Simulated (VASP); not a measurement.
# Rh12O in VASP: single point with PBE

Aim: the single point of Rh12O with PBE.

All numbers are computed with VASP 6.6.1; they aren't measurements. Logs are shortened: lines on timing, memory, paths and dates and some standing lists are left out, and cuts for length are marked.

## (1) The cell of the first run

The cell holds a slab with vacuum, 13 atoms: a = 5.417 Å, b = 5.417 Å, c = 19.174 Å, α = 90.00°, β = 90.00°, γ = 90.00°.

## (2) Single point, PBE

INCAR

```
SYSTEM = Rh12O
PREC = Accurate
ENCUT = 520
EDIFF = 1E-6
ISMEAR = 0
SIGMA = 0.1
LREAL = .False.
LASPH = .True.
NELM = 80
ALGO = Normal
ISIF = 2
LWAVE = .False.
LCHARG = .True.
LDIPOL = .True.
IDIPOL = 3
DIPOL = 0.5 0.5 0.317
GGA = PE
LVHAR = .True.
LVACPOTAV = .True.
NBANDS = 105
KPAR = 2
```

KPOINTS

```
regular mesh
0
Gamma
  5 5 1
  0 0 0
```

POSCAR

```
Rh12O
1.0
    5.4165863251      0.0000000000      0.0000000000
    0.0000000000      5.4165863251      0.0000000000
    0.0000000000      0.0000000000     19.1737394690
Rh O
12 1
Direct
    0.2500000000      0.2500000000      0.2086186686
    0.2500000000      0.7500000000      0.2086186686
    0.7500000000      0.2500000000      0.2086186686
    0.7500000000      0.7500000000      0.2086186686
    0.0000000000      0.0000000000      0.3044995961
    0.0000000000      0.5000000000      0.3044995961
    0.5000000000      0.0000000000      0.3044995961
    0.5000000000      0.5000000000      0.3044995961
    0.2500000000      0.2500000000      0.4002213278
    0.2500000000      0.7500000000      0.4002213278
    0.7500000000      0.2500000000      0.4002213278
    0.7500000000      0.7500000000      0.4002213278
    0.4166666667      0.4166666667      0.4686706045
```

Potentials or basis: VASP PAW PBE potentials, release 64 (Rh_pv, O).

Command:

```bash
$ cat potpaw_PBE.64/Rh_pv/POTCAR potpaw_PBE.64/O/POTCAR > POTCAR
$ mpirun -np 2 vasp_std > vasp.out
```

OUTCAR:

```text
SYSTEM = Rh12O
   PREC = Accurate
   ENCUT = 520
   EDIFF = 1E-6
   ISMEAR = 0
   LREAL = .False.
   LASPH = .True.
   NELM = 80
   ISIF = 2
   GGA = PE

 ion  position               nearest neighbor table
   1  0.250  0.250  0.209-   5 2.65   6 2.65   7 2.65   8 2.65   2 2.71   3 2.71   2 2.71   3 2.71

   2  0.250  0.750  0.209-   5 2.65   6 2.65   7 2.65   8 2.65   1 2.71   4 2.71   1 2.71   4 2.71

   3  0.750  0.250  0.209-   5 2.65   6 2.65   7 2.65   8 2.65   1 2.71   4 2.71   4 2.71   1 2.71
[... 4 lines left out ...]
                             6 2.71   7 2.71   6 2.71   7 2.71
   6  0.000  0.500  0.304-   9 2.65  10 2.65  11 2.65  12 2.65   1 2.65   2 2.65   3 2.65   4 2.65
                             5 2.71   8 2.71   5 2.71   8 2.71
   7  0.500  0.000  0.304-   9 2.65  10 2.65  11 2.65  12 2.65   1 2.65   2 2.65   3 2.65   4 2.65
                             5 2.71   8 2.71   8 2.71   5 2.71
   8  0.500  0.500  0.304-   9 2.65  10 2.65  11 2.65  12 2.65   1 2.65   2 2.65   3 2.65   4 2.65
                             6 2.71   7 2.71   7 2.71   6 2.71
   9  0.250  0.250  0.400-  13 1.83   6 2.65   7 2.65   8 2.65   5 2.65  11 2.71  10 2.71  10 2.71
                            11 2.71
  10  0.250  0.750  0.400-  13 2.41   6 2.65   7 2.65   8 2.65   5 2.65  12 2.71   9 2.71   9 2.71
                            12 2.71
  11  0.750  0.250  0.400-  13 2.41   6 2.65   7 2.65   8 2.65   5 2.65  12 2.71   9 2.71  12 2.71
                             9 2.71
  12  0.750  0.750  0.400-   5 2.65   6 2.65   7 2.65   8 2.65  10 2.71  11 2.71  11 2.71  10 2.71

  13  0.417  0.417  0.469-   9 1.83  10 2.41  11 2.41

  LATTYP: Found a simple tetragonal cell.
 ALAT       =     5.4165863251
 C/A-ratio  =     3.5398197902

  Lattice vectors:

 A1 = (   5.4165863251,   0.0000000000,   0.0000000000)
 A2 = (   0.0000000000,   5.4165863251,   0.0000000000)
 A3 = (   0.0000000000,   0.0000000000,  19.1737394690)

Analysis of symmetry for initial positions (statically):
=====================================================================
 Subroutine PRICEL returns:
 Original cell was already a primitive cell.

 Routine SETGRP: Setting up the symmetry group for a
 simple tetragonal supercell.

 Subroutine GETGRP returns: Found  2 space group operations
 (whereof  2 operations were pure point group operations)
 out of a pool of 16 trial point group operations.

The static configuration has the point symmetry C_1h.

Analysis of symmetry for dynamics (positions and initial velocities):
=====================================================================
 Subroutine PRICEL returns:
 Original cell was already a primitive cell.

 Routine SETGRP: Setting up the symmetry group for a
 simple tetragonal supercell.

 Subroutine GETGRP returns: Found  2 space group operations
 (whereof  2 operations were pure point group operations)
 out of a pool of 16 trial point group operations.

The dynamic configuration has the point symmetry C_1h.

 Subroutine INISYM returns: Found  2 space group operations
 (whereof  2 operations are pure point group operations),
 and found     1 'primitive' translations

----------------------------------------------------------------------------------------

                                     Primitive cell

  volume of cell :     562.5462

  direct lattice vectors                    reciprocal lattice vectors
     5.416586325  0.000000000  0.000000000     0.184618123  0.000000000  0.000000000
     0.000000000  5.416586325  0.000000000     0.000000000  0.184618123  0.000000000
     0.000000000  0.000000000 19.173739469     0.000000000  0.000000000  0.052154667

  length of vectors
     5.416586325  5.416586325 19.173739469     0.184618123  0.184618123  0.052154667

  position of ions in fractional coordinates (direct lattice)
     0.250000000  0.250000000  0.208618669
     0.250000000  0.750000000  0.208618669
     0.750000000  0.250000000  0.208618669
     0.750000000  0.750000000  0.208618669
     0.000000000  0.000000000  0.304499596
     0.000000000  0.500000000  0.304499596
     0.500000000  0.000000000  0.304499596
     0.500000000  0.500000000  0.304499596
     0.250000000  0.250000000  0.400221328
     0.250000000  0.750000000  0.400221328
     0.750000000  0.250000000  0.400221328
     0.750000000  0.750000000  0.400221328
     0.416666667  0.416666667  0.468670604

  ion indices of the primitive-cell ions
[... 32 lines left out ...]

  Shift w.r.t. Gamma in fractional coordinates (k-lattice)
     0.000000000  0.000000000  0.000000000

 Subroutine IBZKPT returns following result:
 ===========================================

 Found      9 irreducible k-points:

 Following reciprocal coordinates:
            Coordinates               Weight
  0.000000  0.000000  0.000000      1.000000
  0.200000  0.000000  0.000000      4.000000
  0.400000  0.000000  0.000000      4.000000
  0.200000  0.200000  0.000000      2.000000
 -0.200000  0.200000  0.000000      2.000000
  0.400000  0.200000  0.000000      4.000000
 -0.200000  0.400000  0.000000      4.000000
  0.400000  0.400000  0.000000      2.000000
 -0.400000  0.400000  0.000000      2.000000
   k-points           NKPTS =      9   k-points in BZ     NKDIM =      9   number of bands    NBANDS=    105
   number of dos      NEDOS =    301   number of ions     NIONS =     13
   total plane-waves  NPLWV = 230400
   dimension x,y,z NGX =    40 NGY =   40 NGZ =  144
   dimension x,y,z NGXF=    80 NGYF=   80 NGZF=  288
   ions per type =              12   1
   NGX,Y,Z   is equivalent  to a cutoff of  12.28, 12.28, 12.49 a.u.
   NGXF,Y,Z  is equivalent  to a cutoff of  24.55, 24.55, 24.97 a.u.
 SYSTEM =  Rh12O
   PREC   = accura    normal or accurate (medium, high low for compatibility)
   ISTART =      0    job   : 0-new  1-cont  2-samecut
   ICHARG =      2    charge: 1-file 2-atom 10-const
   ISPIN  =      1    spin polarized calculation?
   LNONCOLLINEAR =      F non collinear calculations
   LSORBIT =      F    spin-orbit coupling
   LASPH  =      T    aspherical Exc in radial PAW
   ENCUT  =  520.0 eV  38.22 Ry    6.18 a.u.  10.07 10.07 35.65*2*pi/ulx,y,z
   NELM   =     80;   NELMIN=  2; NELMDL= -5     # of ELM steps
   EDIFF  = 0.1E-05   stopping-criterion for ELM
   LREAL  =      F    real-space projection
   EDIFFG = 0.1E-04   stopping-criterion for IOM
   NSW    =      0    number of steps for IOM
   IBRION =     -1    ionic relax: 0-MD 1-quasi-New 2-CG
   NFREE  =      0    steps in history (QN), initial steepest desc. (CG)
   ISIF   =      2    stress and relaxation
   ISYM   =      2    0-nonsym 1-usesym 2-fastsym
   POTIM  = 0.5000    time-step for ionic-motion
   TEBEG  =    0.0;   TEEND  =   0.0 temperature during run
   PSTRESS=    0.0 pullay stress
   NELECT =     186.0000    total number of electrons
   NUPDOWN=      -1.0000    fix difference up-down
   EMIN   =  10.00;   EMAX   =-10.00  energy-range for DOS
   EFERMI =   0.00;   METHOD = LEGACY
   ISMEAR =     0;   SIGMA  =   0.10  broadening in eV -4-tet -1-fermi 0-gaus
   EFERMI_NEDOS =   21; number of points for ismear=-14 and -15
   IALGO  =     38    algorithm
   IMIX   =      4    mixing-type and parameters
     AMIX     =   0.40;   BMIX     =  1.00
     AMIX_MAG =   1.60;   BMIX_MAG =  1.00
  volume/ion in A,a.u.               =      43.27       292.02
  Fermi-wavevector in a.u.,A,eV,Ry     =   1.132035  2.139235 17.435902  1.281503
  Thomas-Fermi vector in A             =   2.268735
   LORBIT       =      0    0 simple, 1 ext, 2 COOP (PROOUT), +10 PAW based schemes
   GGA     = PE    functional components
   LHFCALC =     F    Hartree Fock is set to
   AEXX    =    0.0000 exact exchange contribution
   IVDW    =     0    specifies the selected vdW correction
   LEPSILON=     F    determine dielectric tensor
   LRPA    =     F    only Hartree local field effects (RPA)
 non-spin polarized calculation
 Gauss-broadening in eV      SIGMA  =   0.10
  energy-cutoff  :      520.00
  volume of cell :      562.55
 maximum number of plane-waves:     15180
   NGX = 21   NGY = 21   NGZ = 71

 dipolmoment           0.000000      0.000000     -0.041402 electrons x Angstroem

 number of electron     186.0000091 magnetization

 dipolmoment           0.000000      0.000000      0.113610 electrons x Angstroem

 Free energy of the ion-electron system (eV)
  ---------------------------------------------------
  ext. energy  EPLUGINS =         0.00000000
  ---------------------------------------------------
  free energy    TOTEN  =       -85.10811954 eV

  energy without entropy =      -85.02090082  energy(sigma->0) =      -85.06451018

 E-fermi :  -0.1173     XC(G=0):  -5.2444

 val. band max:       -0.1189023106   @ k =   0.2000   0.2000   0.0000
 cond. band min:      -0.1026616428   @ k =   0.2000   0.0000   0.0000
 fundamental gap:      0.0162406678
 Fermi energy:        -0.1173355280

 k-point     1 :       0.0000    0.0000    0.0000
  band No.  band energies     occupation
      1     -47.5804      2.00000
      2     -47.1807      2.00000
      3     -47.1735      2.00000
      4     -47.1496      2.00000
      5     -47.1169      2.00000
      6     -47.0594      2.00000
[... 961 lines left out ...]
    104       1.0726      0.00000
    105       1.3341      0.00000

------------------------ aborting loop because EDIFF is reached ----------------------------------------

  FORCE on cell =-STRESS in cart. coord.  units (eV):
  Direction    XX          YY          ZZ          XY          YZ          ZX
  --------------------------------------------------------------------------------------
  -------------------------------------------------------------------------------------
  Total       -6.9436597     -6.9436597      1.6700512      1.8107428      2.0083462      2.0083454
  in kB      -19.7761092    -19.7761092      4.7564420      5.1571431      5.7199339      5.7199315
  external PRESSURE =     -11.5985921 kB  Pullay stress =       0.0000000 kB

 VOLUME and BASIS-vectors are now :
 -----------------------------------------------------------------------------
  energy-cutoff  :      520.00
  volume of cell :      562.55
      direct lattice vectors                 reciprocal lattice vectors
     5.416586325  0.000000000  0.000000000     0.184618123  0.000000000  0.000000000
     0.000000000  5.416586325  0.000000000     0.000000000  0.184618123  0.000000000
     0.000000000  0.000000000 19.173739469     0.000000000  0.000000000  0.052154667

 POSITION                                       TOTAL-FORCE (eV/Angst)
 -----------------------------------------------------------------------------------
      1.35415      1.35415      4.00000        -0.026901     -0.026901      0.044665
      1.35415      4.06244      4.00000        -0.027805     -0.013318      0.027431
      4.06244      1.35415      4.00000        -0.013318     -0.027805      0.027431
      4.06244      4.06244      4.00000        -0.144435     -0.144435     -0.099841
      0.00000      0.00000      5.83840         0.007196      0.007196      0.188797
      0.00000      2.70829      5.83840        -0.113265     -0.132137     -0.285732
      2.70829      0.00000      5.83840        -0.132137     -0.113265     -0.285732
      2.70829      2.70829      5.83840         0.162040      0.162040     -0.557968
      1.35415      1.35415      7.67374        -0.497711     -0.497711      0.084917
      1.35415      4.06244      7.67374         0.071391     -0.261355      0.452116
      4.06244      1.35415      7.67374        -0.261355      0.071391      0.452116
      4.06244      4.06244      7.67374         0.147064      0.147064     -0.102836
      2.25691      2.25691      8.98617         0.829236      0.829236      0.054638
 -----------------------------------------------------------------------------------
    total drift:                                0.000178      0.000178     -0.000388

  FREE ENERGIE OF THE ION-ELECTRON SYSTEM (eV)
  ---------------------------------------------------
  free  energy   TOTEN  =       -85.1081195439 eV

  energy  without entropy=      -85.0209008225  energy(sigma->0) =      -85.06451018

 vacuum level on the upper side and lower side of the slab         5.550         4.849
```

Run time: 9.9 min. Hardware: 2 MPI ranks of Intel Xeon Platinum 8488C (Sapphire Rapids), shared host; peak memory 0.71 GiB.

What came out:

- Free energy: -85.1081 eV
- Largest force: 1.174 eV/Å
- Band gap on the k mesh: zero (bands 93 and 94 overlap by 0.75 eV)

Forces on the atoms (eV/Å):
```
Rh  -0.027 -0.027  0.045
Rh  -0.028 -0.013  0.027
Rh  -0.013 -0.028  0.027
Rh  -0.144 -0.144 -0.100
Rh   0.007  0.007  0.189
Rh  -0.113 -0.132 -0.286
Rh  -0.132 -0.113 -0.286
Rh   0.162  0.162 -0.558
Rh  -0.498 -0.498  0.085
Rh   0.071 -0.261  0.452
Rh  -0.261  0.071  0.452
Rh   0.147  0.147 -0.103
O    0.829  0.829  0.055
```
